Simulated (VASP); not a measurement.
# Tb2GeO (R-3m) in VASP: single point with PBE

Aim: the single point of Tb2GeO with PBE.

Program: VASP 6.6.1. These are calculated values, not measurements. Logs are shortened: lines on timing, memory, paths and dates and some standing lists are left out, and cuts for length are marked.

## (1) The cell of the first run

Symmetry: R-3m, No. 166, trigonal system. The conventional cell has a = 3.563 Å, b = 3.563 Å, c = 20.854 Å, α = 90.00°, β = 90.00°, γ = 120.00°. Tb (site symmetry 3m) has 3 O at 2.47 Å and 3 Ge at 2.95 Å and 9 Tb at 3.41 to 3.56 Å within 3.6 Å. Within 4.1 Å of Ge (site symmetry -3m) lie 6 Tb at 2.95 Å and 6 Ge at 3.56 Å and 6 O at 4.04 Å. O (site symmetry -3m) has 6 Tb at 2.47 Å within 3.3 Å.

The cell was generated, and may not be a known phase.

## (2) Single point, PBE

File INCAR:

```
SYSTEM = Tb2GeO
PREC = Accurate ; ENCUT = 600
EDIFF = 1E-6 ; ISMEAR = 0
SIGMA = 0.1 ; LREAL = .FALSE.
LASPH = .TRUE. ; NELM = 200
ALGO = Normal ; ISIF = 2
LWAVE = .FALSE. ; LCHARG = .FALSE.
GGA = PE ; NBANDS = 27
GGA_COMPAT = .FALSE. ; LMAXMIX = 6
```

File KPOINTS:

```
Automatic mesh
0
G
  12 12 12
  0 0 0
```

File POSCAR:

```
Tb2GeO
1.0
    1.7815079879      1.0285541164      6.9513323196
   -1.7815079879      1.0285541164      6.9513323196
    0.0000000000     -2.0571082328      6.9513323196
Tb Ge O
2 1 1
Direct
    0.7318868769      0.7318868769      0.7318868769
    0.2681131231      0.2681131231      0.2681131231
    0.5000000000      0.5000000000      0.5000000000
    0.0000000000      0.0000000000      0.0000000000
```

Potentials or basis: VASP PAW PBE potentials, release 64 (Tb_3, Ge_d, O), 4f in core.

On the command line:

```sh
$ cat potpaw_PBE.64/Tb_3/POTCAR potpaw_PBE.64/Ge_d/POTCAR potpaw_PBE.64/O/POTCAR > POTCAR
$ mpirun -np 1 vasp_std > vasp.out
```

OUTCAR:

```text
SYSTEM = Tb2GeO
   PREC = Accurate
   ENCUT = 600
   EDIFF = 1E-6
   ISMEAR = 0
   LREAL = .FALSE.
   LASPH = .TRUE.
   NELM = 200
   ISIF = 2
   GGA = PE

 ion  position               nearest neighbor table
   1  0.732  0.732  0.732-   4 2.47   4 2.47   4 2.47   3 2.95   3 2.95   3 2.95   2 3.41   2 3.41
                             2 3.41
   2  0.268  0.268  0.268-   4 2.47   4 2.47   4 2.47   3 2.95   3 2.95   3 2.95   1 3.41   1 3.41
                             1 3.41
   3  0.500  0.500  0.500-   2 2.95   2 2.95   1 2.95   1 2.95   2 2.95   1 2.95
   4  0.000  0.000  0.000-   1 2.47   1 2.47   2 2.47   2 2.47   1 2.47   2 2.47

  LATTYP: Found a trigonal (rhomboedric) cell.
 ALAT       =     7.2493251616
 COS(alpha) =     0.8792157287

  Lattice vectors:

 A1 = (   1.7815079879,   1.0285541164,   6.9513323196)
 A2 = (  -1.7815079879,   1.0285541164,   6.9513323196)
 A3 = (   0.0000000000,  -2.0571082328,   6.9513323196)

Analysis of symmetry for initial positions (statically):
=====================================================================
 Subroutine PRICEL returns:
 Original cell was already a primitive cell.

 Routine SETGRP: Setting up the symmetry group for a
 trigonal (rhombohedral) supercell.

 Subroutine GETGRP returns: Found 12 space group operations
 (whereof 12 operations were pure point group operations)
 out of a pool of 12 trial point group operations.

The static configuration has the point symmetry D_3d.

Analysis of symmetry for dynamics (positions and initial velocities):
=====================================================================
 Subroutine PRICEL returns:
 Original cell was already a primitive cell.

 Routine SETGRP: Setting up the symmetry group for a
 trigonal (rhombohedral) supercell.

 Subroutine GETGRP returns: Found 12 space group operations
 (whereof 12 operations were pure point group operations)
 out of a pool of 12 trial point group operations.

The dynamic configuration has the point symmetry D_3d.

 Subroutine INISYM returns: Found 12 space group operations
 (whereof 12 operations are pure point group operations),
 and found     1 'primitive' translations

----------------------------------------------------------------------------------------

                                     Primitive cell

  volume of cell :      76.4248

  direct lattice vectors                    reciprocal lattice vectors
     1.781507988  1.028554116  6.951332320     0.280661105  0.162039764  0.047952438
    -1.781507988  1.028554116  6.951332320    -0.280661105  0.162039764  0.047952438
     0.000000000 -2.057108233  6.951332320     0.000000000 -0.324079529  0.047952438

  length of vectors
     7.249325162  7.249325162  7.249325162     0.327607963  0.327607963  0.327607963

  position of ions in fractional coordinates (direct lattice)
     0.731886877  0.731886877  0.731886877
     0.268113123  0.268113123  0.268113123
     0.500000000  0.500000000  0.500000000
     0.000000000  0.000000000  0.000000000

  ion indices of the primitive-cell ions
   primitive index   ion index
                 1           1
                 2           2
                 3           3
                 4           4

----------------------------------------------------------------------------------------

 KPOINTS: Automatic mesh

Automatic generation of k-mesh.
 Grid dimensions read from file:
 generate k-points for:   12   12   12

 Generating k-lattice:

  Cartesian coordinates                     Fractional coordinates (reciprocal lattice)
     0.023388425  0.013503314  0.003996037     0.083333333  0.000000000 -0.000000000
    -0.023388425  0.013503314  0.003996037     0.000000000  0.083333333 -0.000000000
     0.000000000 -0.027006627  0.003996037    -0.000000000 -0.000000000  0.083333333

  Length of vectors
     0.027300664  0.027300664  0.027300664

  Shift w.r.t. Gamma in fractional coordinates (k-lattice)
     0.000000000  0.000000000  0.000000000

 Subroutine IBZKPT returns following result:
 ===========================================

 Found    189 irreducible k-points:

 Following reciprocal coordinates:
            Coordinates               Weight
  0.000000  0.000000  0.000000      1.000000
  0.083333  0.000000  0.000000      6.000000
  0.166667  0.000000  0.000000      6.000000
  0.250000  0.000000  0.000000      6.000000
  0.333333  0.000000  0.000000      6.000000
  0.416667  0.000000  0.000000      6.000000
[... 16 lines left out ...]
  0.500000  0.166667  0.000000     12.000000
 -0.416667  0.166667  0.000000     12.000000
 [... further k-points ...]
   k-points           NKPTS =    189   k-points in BZ     NKDIM =    189   number of bands    NBANDS=     27
   number of dos      NEDOS =    301   number of ions     NIONS =      4
   total plane-waves  NPLWV = 216000
   dimension x,y,z NGX =    60 NGY =   60 NGZ =   60
   dimension x,y,z NGXF=   120 NGYF=  120 NGZF=  120
   ions per type =               2   1   1
   NGX,Y,Z   is equivalent  to a cutoff of  13.76, 13.76, 13.76 a.u.
   NGXF,Y,Z  is equivalent  to a cutoff of  27.52, 27.52, 27.52 a.u.
 SYSTEM =  Tb2GeO
   PREC   = accura    normal or accurate (medium, high low for compatibility)
   ISTART =      0    job   : 0-new  1-cont  2-samecut
   ICHARG =      2    charge: 1-file 2-atom 10-const
   ISPIN  =      1    spin polarized calculation?
   LNONCOLLINEAR =      F non collinear calculations
   LSORBIT =      F    spin-orbit coupling
   LASPH  =      T    aspherical Exc in radial PAW
   ENCUT  =  600.0 eV  44.10 Ry    6.64 a.u.  14.48 14.48 14.48*2*pi/ulx,y,z
   NELM   =    200;   NELMIN=  2; NELMDL= -5     # of ELM steps
   EDIFF  = 0.1E-05   stopping-criterion for ELM
   LREAL  =      F    real-space projection
   EDIFFG = 0.1E-04   stopping-criterion for IOM
   NSW    =      0    number of steps for IOM
   IBRION =     -1    ionic relax: 0-MD 1-quasi-New 2-CG
   NFREE  =      0    steps in history (QN), initial steepest desc. (CG)
   ISIF   =      2    stress and relaxation
   ISYM   =      2    0-nonsym 1-usesym 2-fastsym
   POTIM  = 0.5000    time-step for ionic-motion
   TEBEG  =    0.0;   TEEND  =   0.0 temperature during run
   PSTRESS=    0.0 pullay stress
   NELECT =      38.0000    total number of electrons
   NUPDOWN=      -1.0000    fix difference up-down
   EMIN   =  10.00;   EMAX   =-10.00  energy-range for DOS
   EFERMI =   0.00;   METHOD = LEGACY
   ISMEAR =     0;   SIGMA  =   0.10  broadening in eV -4-tet -1-fermi 0-gaus
   EFERMI_NEDOS =   21; number of points for ismear=-14 and -15
   IALGO  =     38    algorithm
   IMIX   =      4    mixing-type and parameters
     AMIX     =   0.40;   BMIX     =  1.00
     AMIX_MAG =   1.60;   BMIX_MAG =  1.00
  volume/ion in A,a.u.               =      19.11       128.93
  Fermi-wavevector in a.u.,A,eV,Ry     =   1.296954  2.450888 22.886225  1.682090
  Thomas-Fermi vector in A             =   2.428378
   LORBIT       =      0    0 simple, 1 ext, 2 COOP (PROOUT), +10 PAW based schemes
   GGA     = PE    functional components
   LHFCALC =     F    Hartree Fock is set to
   AEXX    =    0.0000 exact exchange contribution
   IVDW    =     0    specifies the selected vdW correction
   LEPSILON=     F    determine dielectric tensor
   LRPA    =     F    only Hartree local field effects (RPA)
 non-spin polarized calculation
 Gauss-broadening in eV      SIGMA  =   0.10
  energy-cutoff  :      600.00
  volume of cell :       76.42
 maximum number of plane-waves:      2573
 NGX is ok and might be reduce to    60
   NGX = 29   NGY = 29   NGZ = 29

 number of electron      38.0000005 magnetization

 Free energy of the ion-electron system (eV)
  ---------------------------------------------------
  ext. energy  EPLUGINS =         0.00000000
  ---------------------------------------------------
  free energy    TOTEN  =       -25.36036966 eV

  energy without entropy =      -25.34788621  energy(sigma->0) =      -25.35412793

 E-fermi :   5.5554     XC(G=0): -11.0083

 val. band max:        5.5536761765   @ k =  -0.1667  -0.3333   0.0833
 cond. band min:       5.5562852776   @ k =  -0.1667  -0.1667   0.0833
 fundamental gap:      0.0026091011
 Fermi energy:         5.5554383694

 k-point     1 :       0.0000    0.0000    0.0000
  band No.  band energies     occupation
      1     -18.8177      2.00000
      2     -18.8177      2.00000
      3     -18.7277      2.00000
      4     -18.7277      2.00000
      5     -18.6853      2.00000
      6     -18.1235      2.00000
[... 19 lines left out ...]
     26       8.4272      0.00000
     27       9.4926      0.00000

 k-point     2 :       0.0833    0.0000    0.0000
  band No.  band energies     occupation
      1     -18.8183      2.00000
      2     -18.8164      2.00000
      3     -18.7293      2.00000
      4     -18.7283      2.00000
      5     -18.6848      2.00000
      6     -18.1068      2.00000
[... 19 lines left out ...]
     26       8.8588      0.00000
     27       9.4039      0.00000

 k-point     3 :       0.1667    0.0000    0.0000
  band No.  band energies     occupation
      1     -18.8202      2.00000
      2     -18.8127      2.00000
      3     -18.7345      2.00000
      4     -18.7298      2.00000
      5     -18.6839      2.00000
      6     -18.0637      2.00000
[... 19 lines left out ...]
     26       9.3888      0.00000
     27       9.5007      0.00000

 k-point     4 :       0.2500    0.0000    0.0000
  band No.  band energies     occupation
      1     -18.8236      2.00000
      2     -18.8077      2.00000
      3     -18.7426      2.00000
      4     -18.7320      2.00000
      5     -18.6831      2.00000
      6     -18.0247      2.00000
[... 19 lines left out ...]
     26       9.3921      0.00000
     27      10.1309      0.00000
[... 516 lines left out ...]
      4     -18.7401      2.00000
      5     -18.6826      2.00000
      6     -18.0207      2.00000
[... 19 lines left out ...]
     26      10.4090      0.00000
     27      10.9803      0.00000

 k-point    23 :       0.5000    0.1667    0.0000
  band No.  band energies     occupation
      1     -18.8243      2.00000
      2     -18.8033      2.00000
      3     -18.7519      2.00000
      4     -18.7426      2.00000
      5     -18.6824      2.00000
      6     -18.0596      2.00000
[... 19 lines left out ...]
     26      11.0420      0.00000
     27      11.5033      0.00000

 k-point    24 :      -0.4167    0.1667    0.0000
  band No.  band energies     occupation
      1     -18.8236      2.00000
      2     -18.8028      2.00000
      3     -18.7531      2.00000
      4     -18.7437      2.00000
      5     -18.6825      2.00000
      6     -18.0770      2.00000
[... 19 lines left out ...]
     26      10.9254      0.00000
     27      11.4838      0.00000

 [... further k-points ...]

------------------------ aborting loop because EDIFF is reached ----------------------------------------

  FORCE on cell =-STRESS in cart. coord.  units (eV):
  Direction    XX          YY          ZZ          XY          YZ          ZX
  --------------------------------------------------------------------------------------
  -------------------------------------------------------------------------------------
  Total        0.1517952      0.1517952      0.0853913      0.0000000     -0.0000000      0.0000000
  in kB        3.1822514      3.1822514      1.7901513      0.0000000     -0.0000000      0.0000000
  external PRESSURE =       2.7182180 kB  Pullay stress =       0.0000000 kB

 VOLUME and BASIS-vectors are now :
 -----------------------------------------------------------------------------
  energy-cutoff  :      600.00
  volume of cell :       76.42
      direct lattice vectors                 reciprocal lattice vectors
     1.781507988  1.028554116  6.951332320     0.280661105  0.162039764  0.047952438
    -1.781507988  1.028554116  6.951332320    -0.280661105  0.162039764  0.047952438
     0.000000000 -2.057108233  6.951332320     0.000000000 -0.324079529  0.047952438

 POSITION                                       TOTAL-FORCE (eV/Angst)
 -----------------------------------------------------------------------------------
      0.00000      0.00000     15.26277         0.000000      0.000000      0.029596
      0.00000      0.00000      5.59123         0.000000     -0.000000     -0.029596
      0.00000      0.00000     10.42700         0.000000     -0.000000      0.000000
      0.00000      0.00000      0.00000         0.000000      0.000000      0.000000
 -----------------------------------------------------------------------------------
    total drift:                               -0.000000     -0.000000      0.000000

  FREE ENERGIE OF THE ION-ELECTRON SYSTEM (eV)
  ---------------------------------------------------
  free  energy   TOTEN  =       -25.3603696555 eV

  energy  without entropy=      -25.3478862102  energy(sigma->0) =      -25.35412793
```

Wall time 16 min (1 thread of Intel Xeon 6975P-C (Granite Rapids), shared host); peak memory 0.84 GiB.

Results:

* Free energy: -25.3604 eV
* Pressure: 0.3 GPa
* Largest force: 0.030 eV/Å
* Band gap on the k mesh: zero (bands 19 and 20 overlap by 1.64 eV)

Forces in eV/Å, atoms in the order of the input:
```
Tb   0.000  0.000  0.030
Tb   0.000  0.000 -0.030
Ge   0.000  0.000  0.000
O    0.000  0.000  0.000
```

Levels at points of the mesh, in eV from the Fermi level:
```tsv
k point	band 16	band 17	band 18	band 19	band 20	band 21	band 22	band 23
(0.00, 0.00, 0.00)	-5.64	-2.19	-0.64	1.27	1.27	1.58	1.74	1.75
(0.50, 0.00, 0.00)	-5.42	-3.72	-2.23	-0.84	0.36	0.44	2.52	3.45
(0.50, 0.50, 0.00)	-5.54	-3.39	-1.76	-1.63	0.46	1.89	2.55	3.57
(0.50, 0.50, 0.50)	-5.63	-3.79	0.28	0.89	0.89	1.37	1.99	1.99
```

Caveat: spin-orbit coupling is left out, which moves the levels of the heavy elements; the 4f electrons are frozen in the core, so they carry no moment and show no levels; the run has no spin polarisation.
